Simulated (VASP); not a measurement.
# FeW7Se16 (P1) in VASP: a series of runs

The runs below take FeW7Se16 through single point, with PBEsol+U.

All numbers are computed with VASP 6.6.1; they aren't measurements. Logs are shortened: lines on timing, memory, paths and dates and some standing lists are left out, and cuts for length are marked.

## Step 1: The cell of the first run

The typed cell holds 24 atoms: a = 6.580 Å, b = 6.580 Å, c = 12.970 Å, α = 90.00°, β = 90.00°, γ = 120.00°.

## Step 2: Single point, PBEsol+U, collinear spin, zero start

File INCAR:

```
PREC     = Accurate       # precision mode
ENCUT    = 520            # plane-wave cutoff, eV
EDIFF    = 1E-7           # SCF threshold, eV
ISMEAR   = 0              # smearing method
SIGMA    = 0.05           # smearing width, eV
LREAL    = Auto         
LASPH    = T              # aspherical terms in the spheres
NELM     = 150            # most SCF steps
ALGO     = Normal         # electronic algorithm
ISIF     = 2              # what is computed and relaxed
LWAVE    = F              # write WAVECAR
LCHARG   = T              # write CHGCAR
ISPIN    = 2              # spin polarisation
MAGMOM   = 0 0 0 0 0 0 0 0 0 0 0 0 0 0 0 0 0 0 0 0 0 0 0 0 # initial moments
LORBIT   = 11             # projections on sites
NUPDOWN  = 0.0            # fixed moment
LMAXMIX  = 4              # l up to which the mixer works
LDAU     = T              # DFT+U
LDAUTYPE = 2            
LDAUL    = 2 -1 -1        # shell
LDAUU    = 4 0 0          # U, eV
LDAUJ    = 0 0 0        
LDAUPRINT= 1            
GGA      = PS             # functional
LELF     = T              # ELF
LVHAR    = T            
NBANDS   = 123            # bands
LUSENCCL = F
```

File KPOINTS:

```
regular mesh
0
Gamma
  3 3 2
```

File POSCAR:

```
FeW7Se16
1.0
    6.5799969000      0.0000000000      0.0000000000
   -3.2899985000      5.6984445000      0.0000000000
    0.0000000000      0.0000000000     12.9700000000
Fe W Se
1 7 16
Direct
    0.1683026948      0.3327916302      0.2501753327
    0.1688758545      0.8338503336      0.2501918020
    0.6682524271      0.3333089314      0.2501860420
    0.6681213379      0.8338812837      0.2501731177
    0.3339683662      0.1671108599      0.7501266666
    0.3339672806      0.6671296159      0.7501203965
    0.8339555447      0.1671122047      0.7501248401
    0.8339500301      0.6671631316      0.7501191314
    0.1673033808      0.3337733729      0.6217256492
    0.1673401696      0.8338091441      0.6216110895
    0.6672784919      0.3337530916      0.6216218822
    0.6672394580      0.8338341149      0.6215998098
    0.3347236029      0.1672690906      0.1231548675
    0.3341249235      0.6650793172      0.1233237173
    0.8361944012      0.1674689034      0.1232236373
    0.8350889209      0.6670576443      0.1219498766
    0.1673015730      0.3337766827      0.8785315786
    0.1673289636      0.8337872213      0.8786255124
    0.6672791892      0.3337547785      0.8786170000
    0.6672280280      0.8338081422      0.8786405900
    0.3347058919      0.1673272882      0.3771800573
    0.3342017216      0.6651673491      0.3770546263
    0.8362593728      0.1675014597      0.3771270826
    0.8351040661      0.6670871466      0.3784133800
```

Potentials or basis: VASP PAW PBE potentials, release 64 (Fe, W_sv, Se).

Run with:

```console
$ cat potpaw_PBE.64/Fe/POTCAR potpaw_PBE.64/W_sv/POTCAR potpaw_PBE.64/Se/POTCAR > POTCAR
$ mpirun -np 1 vasp_std > vasp.out
```

OUTCAR:

```text
PREC = Accurate
   ENCUT = 520
   EDIFF = 1E-7
   ISMEAR = 0
   LREAL = Auto
   LASPH = T
   NELM = 150
   ISIF = 2
   ISPIN = 2
   LORBIT = 11
   NUPDOWN = 0.0
   GGA = PS

 ion  position               nearest neighbor table
   1  0.168  0.333  0.250-  21 2.51  23 2.51  13 2.51  14 2.51  15 2.51  22 2.51   2 3.28   4 3.29
                             3 3.29   3 3.29   4 3.29   2 3.30
   2  0.169  0.834  0.250-  21 2.51  13 2.51  22 2.52  14 2.52  24 2.53  16 2.53   1 3.28   4 3.28
                             3 3.29   3 3.29   4 3.30   1 3.30
   3  0.668  0.333  0.250-  21 2.52  13 2.52  23 2.52  15 2.52  16 2.53  24 2.53   4 3.29   2 3.29
                             1 3.29   1 3.29   2 3.29   4 3.29
   4  0.668  0.834  0.250-  15 2.51  23 2.52  22 2.52  14 2.52  16 2.53  24 2.53   2 3.28   3 3.29
                             1 3.29   1 3.29   3 3.29   2 3.30
   5  0.334  0.167  0.750-   9 2.53  17 2.53  19 2.53  11 2.53  18 2.53  10 2.53   6 3.29   8 3.29
                             7 3.29   7 3.29   8 3.29   6 3.29
   6  0.334  0.667  0.750-   9 2.53  17 2.53  20 2.53  18 2.53  12 2.53  10 2.53   8 3.29   5 3.29
                             7 3.29   7 3.29   5 3.29   8 3.29
   7  0.834  0.167  0.750-   9 2.53  17 2.53  19 2.53  11 2.53  12 2.53  20 2.53   8 3.29   6 3.29
                             5 3.29   5 3.29   6 3.29   8 3.29
   8  0.834  0.667  0.750-  18 2.53  19 2.53  11 2.53  10 2.53  20 2.53  12 2.53   7 3.29   6 3.29
                             5 3.29   5 3.29   6 3.29   7 3.29
   9  0.167  0.334  0.622-   5 2.53   6 2.53   7 2.53
  10  0.167  0.834  0.622-   6 2.53   5 2.53   8 2.53
  11  0.667  0.334  0.622-   5 2.53   7 2.53   8 2.53
  12  0.667  0.834  0.622-   6 2.53   7 2.53   8 2.53
  13  0.335  0.167  0.123-   1 2.51   2 2.51   3 2.52
  14  0.334  0.665  0.123-   1 2.51   4 2.52   2 2.52
[... 8 lines left out ...]
  23  0.836  0.168  0.377-   1 2.51   4 2.52   3 2.52
  24  0.835  0.667  0.378-   2 2.53   3 2.53   4 2.53

  LATTYP: Found a hexagonal cell.
 ALAT       =     6.5799969000
 C/A-ratio  =     1.9711255487

  Lattice vectors:

 A1 = (   6.5799969000,   0.0000000000,   0.0000000000)
 A2 = (  -3.2899985000,   5.6984445000,   0.0000000000)
 A3 = (   0.0000000000,   0.0000000000,  12.9700000000)

Analysis of symmetry for initial positions (statically):
=====================================================================
 Subroutine PRICEL returns:
 Original cell was already a primitive cell.

 Routine SETGRP: Setting up the symmetry group for a
 hexagonal supercell.

 Subroutine GETGRP returns: Found  1 space group operations
 (whereof  1 operations were pure point group operations)
 out of a pool of 24 trial point group operations.

The static configuration has the point symmetry C_1 .

Analysis of symmetry for dynamics (positions and initial velocities):
=====================================================================
 Subroutine PRICEL returns:
 Original cell was already a primitive cell.

 Routine SETGRP: Setting up the symmetry group for a
 hexagonal supercell.

 Subroutine GETGRP returns: Found  1 space group operations
 (whereof  1 operations were pure point group operations)
 out of a pool of 24 trial point group operations.

The dynamic configuration has the point symmetry C_1 .

Analysis of structural, dynamic, and magnetic symmetry:
=====================================================================
 Subroutine PRICEL returns:
 Original cell was already a primitive cell.

 Routine SETGRP: Setting up the symmetry group for a
 hexagonal supercell.

 Subroutine GETGRP returns: Found  1 space group operations
 (whereof  1 operations were pure point group operations)
 out of a pool of 24 trial point group operations.

The overall configuration has the point symmetry C_1 .

 Subroutine INISYM returns: Found  1 space group operations
 (whereof  1 operations are pure point group operations),
 and found     1 'primitive' translations
[... 157 lines left out ...]
   LEPSILON=     F    determine dielectric tensor
   LRPA    =     F    only Hartree local field effects (RPA)
 spin polarized calculation
 Gauss-broadening in eV      SIGMA  =   0.05
  energy-cutoff  :      520.00
  volume of cell :      486.32
 maximum number of plane-waves:     13116
 NGX is ok and might be reduce to    50

 number of electron     202.0000006 magnetization       0.0000000

atom =   1  type =  1  l = 2

 onsite density matrix

spin component  1

  0.7574  0.0003  0.0001  0.0000 -0.0013
  0.0003  0.4103 -0.0005  0.0004 -0.0002
  0.0001 -0.0005  0.8993 -0.0003 -0.0013
  0.0000  0.0004 -0.0003  0.4087  0.0005
 -0.0013 -0.0002 -0.0013  0.0005  0.7518

spin component  2

  0.7576 -0.0003  0.0013 -0.0003 -0.0018
 -0.0003  0.4105  0.0007  0.0004  0.0001
  0.0013  0.0007  0.8993  0.0003 -0.0018
 -0.0003  0.0004  0.0003  0.4088 -0.0005
 -0.0018  0.0001 -0.0018 -0.0005  0.7515

 occupancies and eigenvectors

[... 6 lines left out ...]
  o =  0.7577  v = -0.9773 -0.0009  0.0026  0.0003  0.2118  0.0000  0.0000  0.0000  0.0000  0.0000      0.0000  0.0000  0.0000  0.0000  0.0000  0.0000  0.0000  0.0000  0.0000  0.0000
  o =  0.7581  v =  0.0000  0.0000  0.0000  0.0000  0.0000  0.9660 -0.0009 -0.0125 -0.0004 -0.2581      0.0000  0.0000  0.0000  0.0000  0.0000 -0.0000  0.0000  0.0000  0.0000  0.0000
  o =  0.8994  v = -0.0007  0.0011 -1.0000  0.0007  0.0090  0.0000  0.0000  0.0000  0.0000  0.0000      0.0000  0.0000  0.0000  0.0000  0.0000  0.0000  0.0000  0.0000  0.0000  0.0000
  o =  0.8994  v = -0.0000 -0.0000 -0.0000 -0.0000 -0.0000 -0.0096 -0.0015 -0.9999 -0.0006  0.0122      0.0000  0.0000  0.0000  0.0000  0.0000  0.0000  0.0000  0.0000  0.0000  0.0000

 number of electron     202.0000006 magnetization      -0.0000000

 Free energy of the ion-electron system (eV)
  ---------------------------------------------------
  ext. energy  EPLUGINS =         0.00000000
  ---------------------------------------------------
  free energy    TOTEN  =      -174.59684308 eV

  energy without entropy =     -174.58544295  energy(sigma->0) =     -174.59114302

 E-fermi :   6.2674     XC(G=0): -10.8246

 val. band max:        6.2443514667   @ k =   0.0000   0.3333   0.5000
 cond. band min:       6.3752273452   @ k =   0.3333   0.3333   0.0000
 fundamental gap:      0.1308758785
 Fermi energy:         6.2674734821

 spin component 1

 k-point     1 :       0.0000    0.0000    0.0000
  band No.  band energies     occupation
      1     -68.4432      1.00000
      2     -68.4391      1.00000
      3     -68.4315      1.00000
      4     -68.4312      1.00000
      5     -68.4288      1.00000
      6     -68.4226      1.00000
[... 1149 lines left out ...]
    112       7.7556      0.00000
    113       7.7926      0.00000
 Fermi energy:         6.2673937213

 spin component 2

 k-point     1 :       0.0000    0.0000    0.0000
  band No.  band energies     occupation
      1     -68.4432      1.00000
      2     -68.4392      1.00000
      3     -68.4316      1.00000
      4     -68.4310      1.00000
      5     -68.4288      1.00000
      6     -68.4226      1.00000
[... 1149 lines left out ...]
    112       7.7556      0.00000
    113       7.7926      0.00000
 [bands above 113 left out]

------------------------ aborting loop because EDIFF is reached ----------------------------------------

  FORCE on cell =-STRESS in cart. coord.  units (eV):
  Direction    XX          YY          ZZ          XY          YZ          ZX
  --------------------------------------------------------------------------------------
  -------------------------------------------------------------------------------------
  Total       -2.7659492     -2.8421149     -3.1495514     -0.0102947     -0.0152680     -0.0162850
  in kB       -9.1124002     -9.3633278    -10.3761753     -0.0339157     -0.0503002     -0.0536509
  external PRESSURE =      -9.6173011 kB  Pullay stress =       0.0000000 kB

 VOLUME and BASIS-vectors are now :
 -----------------------------------------------------------------------------
  energy-cutoff  :      520.00
  volume of cell :      486.32
      direct lattice vectors                 reciprocal lattice vectors
     6.579996900  0.000000000  0.000000000     0.151975755  0.087743244 -0.000000000
    -3.289998500  5.698444500  0.000000000     0.000000000  0.175486486  0.000000000
     0.000000000  0.000000000 12.970000000     0.000000000 -0.000000000  0.077101002

 POSITION                                       TOTAL-FORCE (eV/Angst)
 -----------------------------------------------------------------------------------
      0.01255      1.89639      3.24477         0.001373     -0.003590     -0.000835
     -1.63216      4.75165      3.24499        -0.180095     -0.097502     -0.003242
      3.30051      1.89934      3.24491        -0.003119      0.185249     -0.000816
      1.65277      4.75183      3.24475         0.185734     -0.106617      0.000963
      1.64772      0.95227      9.72914        -0.023511      0.011611     -0.000309
      0.00265      3.80160      9.72906        -0.000318     -0.029322      0.000636
[... 16 lines left out ...]
      4.95150      0.95450      4.89134         0.712654      0.414734     -0.508740
      3.30027      3.80136      4.90802        -0.002078      0.002481     -0.023417
 -----------------------------------------------------------------------------------
    total drift:                                0.008724      0.027941     -0.001982

  FREE ENERGIE OF THE ION-ELECTRON SYSTEM (eV)
  ---------------------------------------------------
  free  energy   TOTEN  =      -174.5968430830 eV

  energy  without entropy=     -174.5854429481  energy(sigma->0) =     -174.59114302

 total charge

# of ion       s       p       d       tot
------------------------------------------
    1        0.329   0.410   6.425   7.164
    2        2.323   6.283   3.393  11.999
    3        2.323   6.283   3.393  11.999
    4        2.323   6.283   3.394  11.999
    5        2.314   6.283   3.401  11.998
    6        2.314   6.283   3.401  11.998
[... 16 lines left out ...]
   23        1.480   2.309   0.063   3.851
   24        1.477   2.335   0.074   3.886
--------------------------------------------------
tot         40.198  81.660  31.312 153.170

 magnetization (x)

# of ion       s       p       d       tot
------------------------------------------
    1       -0.000  -0.000  -0.000  -0.000
    2       -0.000  -0.000  -0.001  -0.001
    3       -0.000  -0.000  -0.000  -0.000
    4        0.000   0.000   0.001   0.001
    5       -0.000   0.000  -0.000  -0.000
    6        0.000   0.000   0.000   0.000
[... 16 lines left out ...]
   23       -0.000  -0.000   0.000  -0.000
   24        0.000   0.000   0.000   0.000
--------------------------------------------------
tot          0.000   0.000  -0.000  -0.000
```

It took 33 min on 1 × NVIDIA H100 80GB with 1 thread of AMD EPYC 7R13 (Zen 3), shared host; peak memory 2.1 GiB.

What came out:

- Free energy: -174.5968 eV
- Pressure: -1.0 GPa
- Largest force: 0.980 eV/Å
- Net moment: 0.00 μB per cell
- Valence electrons inside the program's atomic spheres: Fe 7.16; W 12.00, 11.99 (each value once); Se 3.89, 3.85 (each value once)

Forces in eV/Å, atoms in the order of the input:
```
Fe   0.001 -0.004 -0.001
W   -0.180 -0.098 -0.003
W   -0.003  0.185 -0.001
W    0.186 -0.107  0.001
W   -0.024  0.012  0.000
W    0.000 -0.029  0.001
W    0.024  0.012  0.000
W    0.001 -0.003  0.000
Se   0.001  0.001 -0.057
Se   0.010  0.005 -0.055
Se   0.003 -0.008 -0.056
Se  -0.005  0.007 -0.056
Se  -0.725  0.413  0.515
Se  -0.006 -0.821  0.509
Se   0.712  0.414  0.510
Se   0.001  0.003  0.023
Se   0.003  0.003  0.056
Se   0.012  0.006  0.057
Se   0.005 -0.008  0.058
Se  -0.002  0.007  0.056
Se  -0.722  0.414 -0.514
Se  -0.003 -0.825 -0.510
Se   0.713  0.415 -0.509
Se  -0.002  0.002 -0.023
```

Eigenvalues of the final occupation matrices:
| site | spin | trace | eigenvalues |
| --- | --- | --- | --- |
| site 1 d | 1 | 3.23 | 0.41 0.41 0.75 0.76 0.90 |
| site 1 d | 2 | 3.23 | 0.41 0.41 0.75 0.76 0.90 |

Caveat: the k points lie up to 0.37 Å⁻¹ apart; the PAW data sets were made with another functional, which shifts forces and pressure a little; spin-orbit coupling is left out, which moves the levels of the heavy elements; the total moment is fixed, so each spin has its own Fermi level.

(Continued in part 2 of 2.)
